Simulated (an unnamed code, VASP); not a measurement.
**Two plane-wave programs on ZnO**

POSCAR

```
ZnO
1.0
    3.3646086281      0.0000000000      0.0000000000
   -1.6823043140      2.9138365457      0.0000000000
    0.0000000000      0.0000000000      5.2114160271
Zn O
2 2
Direct
    0.3333333333      0.6666666667      0.0012360734
    0.6666666667      0.3333333333      0.5012360734
    0.3333333333      0.6666666667      0.3808639266
    0.6666666667      0.3333333333      0.8808639266
```

The input INCAR.step1:

```
PREC     = Accurate       # precision mode
ENCUT    = 520            # plane-wave cutoff, eV
ISMEAR   = 0              # smearing method
SIGMA    = 0.05           # smearing width, eV
LREAL    = False          # projectors in reciprocal space
LASPH    = True           # aspherical terms in the spheres
NELM     = 60             # most SCF steps
NBANDS   = 26             # bands
GGA      = PE             # functional
ALGO     = Normal         # electronic algorithm
EDIFF    = 1E-4           # SCF threshold, eV
LWAVE    = True           # write WAVECAR
LCHARG   = False          # write CHGCAR
```

File INCAR.step2:

```
PREC     = Accurate       # precision mode
ENCUT    = 520            # plane-wave cutoff, eV
EDIFF    = 1E-6           # SCF threshold, eV
ISMEAR   = 0              # smearing method
SIGMA    = 0.05           # smearing width, eV
LREAL    = False          # projectors in reciprocal space
LASPH    = True           # aspherical terms in the spheres
NELM     = 60             # most SCF steps
ALGO     = Normal         # electronic algorithm
ISIF     = 2              # what is computed and relaxed
LWAVE    = False          # write WAVECAR
LCHARG   = False          # write CHGCAR
METAGGA  = R2SCAN         # meta-GGA
LMIXTAU  = True         
NBANDS   = 26             # bands
ISTART   = 1
```

File KPOINTS:

```
Automatic mesh
0
Gamma
  12 12 6
```

Input for the unnamed code:

```yaml
crystal:
  lattice:
    - [3.3646086281, 0.0, 0.0]
    - [-1.682304314, 2.9138365457, 0.0]
    - [0.0, 0.0, 5.2114160271]
  atoms:
    - { symbol: Zn, position: [0.3333333333, 0.6666666667, 0.0012360734] }
    - { symbol: Zn, position: [0.6666666667, 0.3333333333, 0.5012360734] }
    - { symbol: O, position: [0.3333333333, 0.6666666667, 0.3808639266] }
    - { symbol: O, position: [0.6666666667, 0.3333333333, 0.8808639266] }
basis:
  ecutwfc: 500
kpoints:
  mp_grid: { grid: [12, 12, 6] }
hamiltonian:
  xc: r2scan
scf:
  occupations: { method: gaussian, width: 0.05 }
output:
  forces: true
  stress: true
  eigenvalues: true
```

Change from the starting cell: strain +0.040 along x and y, +0.000 along z, atoms carried along.

Alike in both runs: task single point; functional r2SCAN; k mesh 12 × 12 × 6; occupations gaussian, width 0.05 eV; no spin polarisation.

```csv
,VASP,unnamed code
version,VASP 6.6.1,unnamed code
potentials or method,"VASP PAW PBE potentials, release 64 (Zn, O)","scalar-relativistic, plane waves, PAW"
plane-wave cutoff (eV),520,500
valence electrons in the cell,36,36
```

The unnamed code gave:

```
gap on the k mesh at the Fermi level (eV)                     : 1.15
least direct gap on the mesh (eV)                             : 1.15
pressure (GPa)                                                : -9.7
traceless stress, the component that is largest in VASP (GPa) : 4.78
rms of the force components (eV/Å)                            : 0.142
```

Q: What did VASP give for the same quantities?

A: gap on the k mesh at the Fermi level (eV): 1.14; least direct gap on the mesh (eV): 1.14; pressure (GPa): -8.9; traceless stress, the component that is largest in VASP (GPa): 5.00; rms of the force components (eV/Å): 0.164.

VASP's potentials were made for PBE, not for r2SCAN. Atom by atom the forces differ by 0.022 eV/Å (rms over components).

How long it took:

|  | unnamed code | VASP |
| --- | --- | --- |
| wall time | 18 s | not given |
| run on | 2 threads | 1 core |
| processor | Arm Neoverse N1 | AMD EPYC 9R45 (Zen 5) |
| launch command | `dft run input.yaml --threads 2 --pin off --max-ram 5120MiB --backend cpu --events-out ev --progress --plain --runs-dir out` | `mpirun -np 1 vasp_std > vasp.out` |

Each run was timed once on a shared host, so it is rough. A run may also have computed things that aren't shown. The unnamed code was a development build.
